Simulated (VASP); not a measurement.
# BaH4 (P6/mmm) in VASP: further runs

The runs below take BaH4 through single point, with PBE.

All numbers are computed with VASP 6.6.1; they aren't measurements. Logs are shortened: lines on timing, memory, paths and dates and some standing lists are left out, and cuts for length are marked.

## (1) The cell of the first run

It takes space group P6/mmm (No. 191, hexagonal). Conventional cell: a = 4.567 Å, b = 4.567 Å, c = 4.059 Å, α = 90.00°, β = 90.00°, γ = 120.00°. Ba (site symmetry 6/mmm) has 12 H at 2.67 Å within 3.5 Å. H (site symmetry 3m) has 1 H at 0.86 Å within 1.2 Å.

The cell was generated, and may not be a known phase.

## (2) Single point, PBE

The input, INCAR:

```
SYSTEM = BaH4
PREC = Accurate
ENCUT = 500
EDIFF = 1E-6
ISMEAR = 0
SIGMA = 0.1
LREAL = .FALSE.
LASPH = .TRUE.
NELM = 120
ALGO = Normal
ISIF = 2
LWAVE = .FALSE.
LCHARG = .FALSE.
GGA = PE
NBANDS = 15
GGA_COMPAT = .FALSE.
```

The input, KPOINTS:

```
Automatic mesh
0
G
  6 6 6
  0 0 0
```

The input, POSCAR:

```
BaH4
1.0
    4.5666878556      0.0000000000      0.0000000000
   -2.2833439278      3.9548676941      0.0000000000
    0.0000000000      0.0000000000      4.0588188643
Ba H
1 4
Direct
    0.0000000000      0.0000000000      0.0000000000
    0.3333333333      0.6666666667      0.8944166279
    0.3333333333      0.6666666667      0.1055833721
    0.6666666667      0.3333333333      0.1055833721
    0.6666666667      0.3333333333      0.8944166279
```

Potentials or basis: VASP PAW PBE potentials, release 64 (Ba_sv, H).

The run is started by

```console
$ cat potpaw_PBE.64/Ba_sv/POTCAR potpaw_PBE.64/H/POTCAR > POTCAR
$ mpirun -np 1 vasp_std > vasp.out
```

OUTCAR:

```text
SYSTEM = BaH4
   PREC = Accurate
   ENCUT = 500
   EDIFF = 1E-6
   ISMEAR = 0
   LREAL = .FALSE.
   LASPH = .TRUE.
   NELM = 120
   ISIF = 2
   GGA = PE

 ion  position               nearest neighbor table
   1  0.000  0.000  0.000-   2 2.67   3 2.67   4 2.67   5 2.67   2 2.67   3 2.67   4 2.67   5 2.67
                             4 2.67   5 2.67   2 2.67   3 2.67
   2  0.333  0.667  0.894-   3 0.86   1 2.67   1 2.67   1 2.67
   3  0.333  0.667  0.106-   2 0.86   1 2.67   1 2.67   1 2.67
   4  0.667  0.333  0.106-   5 0.86   1 2.67   1 2.67   1 2.67
   5  0.667  0.333  0.894-   4 0.86   1 2.67   1 2.67   1 2.67

  LATTYP: Found a hexagonal cell.
 ALAT       =     4.5666878556
 C/A-ratio  =     0.8887883281

  Lattice vectors:

 A1 = (   4.5666878556,   0.0000000000,   0.0000000000)
 A2 = (  -2.2833439278,   3.9548676941,   0.0000000000)
 A3 = (   0.0000000000,   0.0000000000,   4.0588188643)

Analysis of symmetry for initial positions (statically):
=====================================================================
 Subroutine PRICEL returns:
 Original cell was already a primitive cell.

 Routine SETGRP: Setting up the symmetry group for a
 hexagonal supercell.

 Subroutine GETGRP returns: Found 24 space group operations
 (whereof 24 operations were pure point group operations)
 out of a pool of 24 trial point group operations.

The static configuration has the point symmetry D_6h.

Analysis of symmetry for dynamics (positions and initial velocities):
=====================================================================
 Subroutine PRICEL returns:
 Original cell was already a primitive cell.

 Routine SETGRP: Setting up the symmetry group for a
 hexagonal supercell.

 Subroutine GETGRP returns: Found 24 space group operations
 (whereof 24 operations were pure point group operations)
 out of a pool of 24 trial point group operations.

The dynamic configuration has the point symmetry D_6h.

 Subroutine INISYM returns: Found 24 space group operations
 (whereof 24 operations are pure point group operations),
 and found     1 'primitive' translations

----------------------------------------------------------------------------------------

                                     Primitive cell

  volume of cell :      73.3049

  direct lattice vectors                    reciprocal lattice vectors
     4.566687856  0.000000000  0.000000000     0.218977086  0.126426480  0.000000000
    -2.283343928  3.954867694  0.000000000     0.000000000  0.252852959  0.000000000
     0.000000000  0.000000000  4.058818864     0.000000000  0.000000000  0.246377095

  length of vectors
     4.566687856  4.566687856  4.058818864     0.252852959  0.252852959  0.246377095

  position of ions in fractional coordinates (direct lattice)
     0.000000000  0.000000000  0.000000000
     0.333333333  0.666666667  0.894416628
     0.333333333  0.666666667  0.105583372
     0.666666667  0.333333333  0.105583372
     0.666666667  0.333333333  0.894416628

  ion indices of the primitive-cell ions
   primitive index   ion index
                 1           1
                 2           2
                 3           3
                 4           4
                 5           5

----------------------------------------------------------------------------------------

 KPOINTS: Automatic mesh

Automatic generation of k-mesh.
 Grid dimensions read from file:
 generate k-points for:    6    6    6

 Generating k-lattice:

  Cartesian coordinates                     Fractional coordinates (reciprocal lattice)
     0.036496181  0.021071080  0.000000000     0.166666667  0.000000000  0.000000000
     0.000000000  0.042142160  0.000000000     0.000000000  0.166666667  0.000000000
     0.000000000  0.000000000  0.041062849     0.000000000  0.000000000  0.166666667

  Length of vectors
     0.042142160  0.042142160  0.041062849

  Shift w.r.t. Gamma in fractional coordinates (k-lattice)
     0.000000000  0.000000000  0.000000000

 Subroutine IBZKPT returns following result:
 ===========================================

 Found     28 irreducible k-points:

 Following reciprocal coordinates:
            Coordinates               Weight
  0.000000  0.000000  0.000000      1.000000
  0.166667  0.000000  0.000000      6.000000
  0.333333  0.000000  0.000000      6.000000
  0.500000  0.000000  0.000000      3.000000
  0.166667  0.166667  0.000000      6.000000
  0.333333  0.166667  0.000000     12.000000
[... 16 lines left out ...]
  0.166667  0.000000  0.500000      6.000000
  0.333333  0.000000  0.500000      6.000000
 [... further k-points ...]
   k-points           NKPTS =     28   k-points in BZ     NKDIM =     28   number of bands    NBANDS=     15
   number of dos      NEDOS =    301   number of ions     NIONS =      5
   total plane-waves  NPLWV =  38880
   dimension x,y,z NGX =    36 NGY =   36 NGZ =   30
   dimension x,y,z NGXF=    72 NGYF=   72 NGZF=   60
   ions per type =               1   4
   NGX,Y,Z   is equivalent  to a cutoff of  13.11, 13.11, 12.29 a.u.
   NGXF,Y,Z  is equivalent  to a cutoff of  26.21, 26.21, 24.58 a.u.
 SYSTEM =  BaH4
   PREC   = accura    normal or accurate (medium, high low for compatibility)
   ISTART =      0    job   : 0-new  1-cont  2-samecut
   ICHARG =      2    charge: 1-file 2-atom 10-const
   ISPIN  =      1    spin polarized calculation?
   LNONCOLLINEAR =      F non collinear calculations
   LSORBIT =      F    spin-orbit coupling
   LASPH  =      T    aspherical Exc in radial PAW
   ENCUT  =  500.0 eV  36.75 Ry    6.06 a.u.   8.33  8.33  7.40*2*pi/ulx,y,z
   NELM   =    120;   NELMIN=  2; NELMDL= -5     # of ELM steps
   EDIFF  = 0.1E-05   stopping-criterion for ELM
   LREAL  =      F    real-space projection
   EDIFFG = 0.1E-04   stopping-criterion for IOM
   NSW    =      0    number of steps for IOM
   IBRION =     -1    ionic relax: 0-MD 1-quasi-New 2-CG
   NFREE  =      0    steps in history (QN), initial steepest desc. (CG)
   ISIF   =      2    stress and relaxation
   ISYM   =      2    0-nonsym 1-usesym 2-fastsym
   POTIM  = 0.5000    time-step for ionic-motion
   TEBEG  =    0.0;   TEEND  =   0.0 temperature during run
   PSTRESS=    0.0 pullay stress
   NELECT =      14.0000    total number of electrons
   NUPDOWN=      -1.0000    fix difference up-down
   EMIN   =  10.00;   EMAX   =-10.00  energy-range for DOS
   EFERMI =   0.00;   METHOD = LEGACY
   ISMEAR =     0;   SIGMA  =   0.10  broadening in eV -4-tet -1-fermi 0-gaus
   EFERMI_NEDOS =   21; number of points for ismear=-14 and -15
   IALGO  =     38    algorithm
   IMIX   =      4    mixing-type and parameters
     AMIX     =   0.40;   BMIX     =  1.00
     AMIX_MAG =   1.60;   BMIX_MAG =  1.00
  volume/ion in A,a.u.               =      14.66        98.94
  Fermi-wavevector in a.u.,A,eV,Ry     =   0.942772  1.781580 12.093109  0.888818
  Thomas-Fermi vector in A             =   2.070414
   LORBIT       =      0    0 simple, 1 ext, 2 COOP (PROOUT), +10 PAW based schemes
   GGA     = PE    functional components
   LHFCALC =     F    Hartree Fock is set to
   AEXX    =    0.0000 exact exchange contribution
   IVDW    =     0    specifies the selected vdW correction
   LEPSILON=     F    determine dielectric tensor
   LRPA    =     F    only Hartree local field effects (RPA)
 non-spin polarized calculation
 Gauss-broadening in eV      SIGMA  =   0.10
  energy-cutoff  :      500.00
  volume of cell :       73.30
 maximum number of plane-waves:      1881
 NGX is ok and might be reduce to    36

 number of electron      14.0000000 magnetization

 Free energy of the ion-electron system (eV)
  ---------------------------------------------------
  ext. energy  EPLUGINS =         0.00000000
  ---------------------------------------------------
  free energy    TOTEN  =       -15.33760318 eV

  energy without entropy =      -15.33465959  energy(sigma->0) =      -15.33613139

 E-fermi :   2.0525     XC(G=0):  -7.9829

 val. band max:        1.8543748196   @ k =   0.3333   0.0000   0.0000
 cond. band min:       2.1088758427   @ k =   0.3333   0.1667   0.0000
 fundamental gap:      0.2545010231
 Fermi energy:         2.0525152235

 k-point     1 :       0.0000    0.0000    0.0000
  band No.  band energies     occupation
      1     -26.9831      2.00000
      2     -12.1711      2.00000
      3     -12.1711      2.00000
      4     -11.8079      2.00000
      5      -8.1865      2.00000
      6      -5.8684      2.00000
      7       1.2561      2.00000
      8       2.3018      0.00042
      9       2.3018      0.00042
     10       4.1765      0.00000
     11       6.2683      0.00000
     12       6.2683      0.00000
     13       7.8280      0.00000
     14       7.8889      0.00000
     15       9.9647      0.00000

 k-point     2 :       0.1667    0.0000    0.0000
  band No.  band energies     occupation
      1     -26.9743      2.00000
      2     -12.4103      2.00000
      3     -12.1942      2.00000
      4     -11.7965      2.00000
      5      -7.7411      2.00000
      6      -6.1209      2.00000
      7       1.4289      2.00000
      8       2.7265      0.00000
      9       3.1307      0.00000
     10       3.6795      0.00000
     11       6.1529      0.00000
     12       6.8129      0.00000
     13       7.1981      0.00000
     14       7.7144      0.00000
     15       8.4535      0.00000
[... 365 lines left out ...]
      3     -12.3409      2.00000
      4     -12.1383      2.00000
      5      -7.5117      2.00000
      6      -5.9814      2.00000
      7       0.4158      2.00000
      8       3.2202      0.00000
      9       3.6355      0.00000
     10       4.0072      0.00000
     11       4.2044      0.00000
     12       5.5223      0.00000
     13       7.9567      0.00000
     14       9.2270      0.00000
     15       9.8939      0.00000

 k-point    24 :       0.3333    0.0000    0.5000
  band No.  band energies     occupation
      1     -26.9150      2.00000
      2     -12.7105      2.00000
      3     -12.3189      2.00000
      4     -12.1814      2.00000
      5      -6.8766      2.00000
      6      -6.1884      2.00000
      7       0.0897      2.00000
      8       3.3075      0.00000
      9       3.6408      0.00000
     10       4.4388      0.00000
     11       5.6057      0.00000
     12       6.6069      0.00000
     13       6.7112      0.00000
     14       9.2608      0.00000
     15       9.2773      0.00000

 [... further k-points ...]

------------------------ aborting loop because EDIFF is reached ----------------------------------------

  FORCE on cell =-STRESS in cart. coord.  units (eV):
  Direction    XX          YY          ZZ          XY          YZ          ZX
  --------------------------------------------------------------------------------------
  -------------------------------------------------------------------------------------
  Total        0.1856478      0.1856478     -0.0056298      0.0000000     -0.0000000      0.0000000
  in kB        4.0575830      4.0575830     -0.1230464      0.0000000     -0.0000000      0.0000000
  external PRESSURE =       2.6640399 kB  Pullay stress =       0.0000000 kB

 VOLUME and BASIS-vectors are now :
 -----------------------------------------------------------------------------
  energy-cutoff  :      500.00
  volume of cell :       73.30
      direct lattice vectors                 reciprocal lattice vectors
     4.566687856  0.000000000  0.000000000     0.218977086  0.126426480  0.000000000
    -2.283343928  3.954867694  0.000000000     0.000000000  0.252852959  0.000000000
     0.000000000  0.000000000  4.058818864     0.000000000  0.000000000  0.246377095

 POSITION                                       TOTAL-FORCE (eV/Angst)
 -----------------------------------------------------------------------------------
      0.00000      0.00000      0.00000         0.000000      0.000000     -0.000000
     -0.00000      2.63658      3.63028         0.000000     -0.000000      0.020273
     -0.00000      2.63658      0.42854         0.000000     -0.000000     -0.020273
      2.28334      1.31829      0.42854        -0.000000      0.000000     -0.020273
      2.28334      1.31829      3.63028        -0.000000     -0.000000      0.020273
 -----------------------------------------------------------------------------------
    total drift:                                0.000000     -0.000000      0.000000

  FREE ENERGIE OF THE ION-ELECTRON SYSTEM (eV)
  ---------------------------------------------------
  free  energy   TOTEN  =       -15.3376031842 eV

  energy  without entropy=      -15.3346595878  energy(sigma->0) =      -15.33613139
```

Wall time 23 s (1 thread of Intel Xeon 8481C, shared host); peak memory 0.2 GiB.

Results:

```yaml
Free_energy: -15.3376 eV
Pressure: 0.3 GPa
Largest_force: 0.020 eV/Å
Band_gap_on_the_k_mesh: zero (bands 7 and 8 overlap by 1.67 eV)
```

Forces on the atoms (eV/Å):
```
Ba   0.000  0.000  0.000
H    0.000  0.000  0.020
H    0.000  0.000 -0.020
H    0.000  0.000 -0.020
H    0.000  0.000  0.020
```

Stress tensor (GPa, compression positive):
```
 0.41  0.00  0.00
 0.00  0.41  0.00
 0.00  0.00 -0.01
```

Levels at points of the mesh, in eV from the Fermi level:
```tsv
k point	band 5	band 6	band 7	band 8	band 9	band 10
(0.00, 0.00, 0.00)	-10.24	-7.92	-0.80	0.25	0.25	2.12
(0.50, 0.00, 0.00)	-9.11	-8.15	0.08	0.83	3.11	3.23
(0.00, 0.00, 0.50)	-9.99	-7.80	-1.42	0.74	0.74	2.18
(0.50, 0.00, 0.50)	-8.92	-8.00	-2.09	0.84	1.43	3.66
```

Caveat: spin-orbit coupling is left out, which moves the levels of the heavy elements.

## (3) Single point, PBE

This run uses another cell than the first one, of 14.56 Å³/atom.

The input, INCAR:

```
SYSTEM = BaH4
  PREC = Accurate
  ENCUT = 500
  EDIFF = 1E-6
  ISMEAR = 0
  SIGMA = 0.1
  LREAL = .False.
  LASPH = .True.
  NELM = 120
  ALGO = Normal
  ISIF = 2
  LWAVE = .False.
  LCHARG = .False.
  GGA = PE
  NBANDS = 15
  GGA_COMPAT = .False.
```

The input, KPOINTS:

```
Automatic mesh
0
Gamma
  12 12 10
  0 0 0
```

The input, POSCAR:

```
BaH4
1.0
    4.5989762144      0.0000000000      0.0000000000
   -2.2994881072      3.9828302331      0.0000000000
    0.0000000000      0.0000000000      3.9743917957
Ba H
1 4
Direct
    0.0000000000      0.0000000000      0.0000000000
    0.3333333333      0.6666666667      0.8930060314
    0.3333333333      0.6666666667      0.1069939686
    0.6666666667      0.3333333333      0.1069939686
    0.6666666667      0.3333333333      0.8930060314
```

Potentials or basis: VASP PAW PBE potentials, release 64 (Ba_sv, H).

The run is started by

```console
$ cat potpaw_PBE.64/Ba_sv/POTCAR potpaw_PBE.64/H/POTCAR > POTCAR
$ mpirun -np 1 vasp_std > vasp.out
```

OUTCAR:

```text
SYSTEM = BaH4
   PREC = Accurate
   ENCUT = 500
   EDIFF = 1E-6
   ISMEAR = 0
   LREAL = .False.
   LASPH = .True.
   NELM = 120
   ISIF = 2
   GGA = PE

 ion  position               nearest neighbor table
   1  0.000  0.000  0.000-   2 2.69   3 2.69   4 2.69   5 2.69   4 2.69   5 2.69   2 2.69   3 2.69
                             4 2.69   5 2.69   2 2.69   3 2.69
   2  0.333  0.667  0.893-   3 0.85   1 2.69   1 2.69   1 2.69
   3  0.333  0.667  0.107-   2 0.85   1 2.69   1 2.69   1 2.69
   4  0.667  0.333  0.107-   5 0.85   1 2.69   1 2.69   1 2.69
   5  0.667  0.333  0.893-   4 0.85   1 2.69   1 2.69   1 2.69

  LATTYP: Found a hexagonal cell.
 ALAT       =     4.5989762144
[... 635 lines left out ...]
  -------------------------------------------------------------------------------------
  Total        0.1798127      0.1798127     -0.0192550      0.0000000      0.0000000     -0.0000000
  in kB        3.9573760      3.9573760     -0.4237703      0.0000000      0.0000000     -0.0000000
  external PRESSURE =       2.4969939 kB  Pullay stress =       0.0000000 kB

 VOLUME and BASIS-vectors are now :
 -----------------------------------------------------------------------------
  energy-cutoff  :      500.00
  volume of cell :       72.80
      direct lattice vectors                 reciprocal lattice vectors
     4.598976214  0.000000000  0.000000000     0.217439698  0.125538868  0.000000000
    -2.299488107  3.982830233  0.000000000     0.000000000  0.251077737  0.000000000
     0.000000000  0.000000000  3.974391796     0.000000000  0.000000000  0.251610825

 POSITION                                       TOTAL-FORCE (eV/Angst)
 -----------------------------------------------------------------------------------
      0.00000      0.00000      0.00000         0.000000      0.000000      0.000000
     -0.00000      2.65522      3.54916         0.000000      0.000000      0.012946
     -0.00000      2.65522      0.42524        -0.000000     -0.000000     -0.012946
      2.29949      1.32761      0.42524         0.000000     -0.000000     -0.012946
      2.29949      1.32761      3.54916        -0.000000      0.000000      0.012946
 -----------------------------------------------------------------------------------
    total drift:                               -0.000000      0.000000      0.000000

  FREE ENERGIE OF THE ION-ELECTRON SYSTEM (eV)
  ---------------------------------------------------
  free  energy   TOTEN  =       -15.3540396718 eV

  energy  without entropy=      -15.3494891272  energy(sigma->0) =      -15.35176440
```

OSZICAR:

```text
N       E                     dE             d eps       ncg     rms          rms(c)
DAV:   1     0.550998838737E+02    0.55100E+02   -0.56389E+03  3420   0.762E+02
DAV:   2    -0.125391267338E+02   -0.67639E+02   -0.64230E+02  4781   0.145E+02
DAV:   3    -0.159355008227E+02   -0.33964E+01   -0.33800E+01  4713   0.323E+01
DAV:   4    -0.159944681337E+02   -0.58967E-01   -0.58940E-01  4377   0.389E+00
DAV:   5    -0.159961863192E+02   -0.17182E-02   -0.17181E-02  4727   0.478E-01    0.607E+00
DAV:   6    -0.155063348505E+02    0.48985E+00   -0.27960E-01  4355   0.309E+00    0.352E+00
DAV:   7    -0.153519517958E+02    0.15438E+00   -0.42379E-01  4512   0.376E+00    0.565E-01
DAV:   8    -0.153530961373E+02   -0.11443E-02   -0.32154E-02  4057   0.110E+00    0.170E-01
DAV:   9    -0.153537611138E+02   -0.66498E-03   -0.12399E-03  4373   0.241E-01    0.901E-02
DAV:  10    -0.153540325695E+02   -0.27146E-03   -0.28483E-04  4015   0.134E-01    0.320E-02
DAV:  11    -0.153540394992E+02   -0.69297E-05   -0.32769E-05  4499   0.371E-02    0.565E-03
DAV:  12    -0.153540396718E+02   -0.17266E-06   -0.26177E-06  4347   0.120E-02
   1 F= -.15354040E+02 E0= -.15351764E+02  d E =-.455054E-02
```

It took 67 s on 1 thread of Intel Xeon 8481C, shared host; peak memory 0.27 GiB.

What came out:

- Free energy: -15.3540 eV
- Pressure: 0.2 GPa
- Largest force: 0.013 eV/Å
- Band gap on the k mesh: zero (bands 7 and 8 overlap by 1.76 eV)

Forces on the atoms (eV/Å):
```
Ba   0.000  0.000  0.000
H    0.000  0.000  0.013
H    0.000  0.000 -0.013
H    0.000  0.000 -0.013
H    0.000  0.000  0.013
```

Levels at points of the mesh, in eV from the Fermi level:
| k point | band 3 | band 4 | band 5 | band 6 | band 7 | band 8 | band 9 | band 10 | band 11 | band 12 |
| --- | --- | --- | --- | --- | --- | --- | --- | --- | --- | --- |
| (0.00, 0.00, 0.00) | -14.27 | -13.82 | -10.30 | -8.04 | -0.81 | 0.18 | 0.18 | 2.32 | 4.29 | 4.29 |
| (0.50, 0.00, 0.00) | -14.36 | -13.78 | -9.19 | -8.30 | -0.01 | 1.04 | 2.93 | 3.26 | 3.28 | 3.87 |
| (0.00, 0.00, 0.50) | -14.21 | -14.21 | -10.02 | -7.90 | -1.46 | 0.74 | 0.74 | 2.01 | 2.01 | 3.69 |
| (0.50, 0.00, 0.50) | -14.42 | -14.29 | -8.97 | -8.12 | -2.15 | 0.77 | 1.29 | 3.58 | 3.60 | 5.13 |

Caveat: spin-orbit coupling is left out, which moves the levels of the heavy elements.

The gap in the log of VASP goes by the Fermi energy; the results here count the filled bands.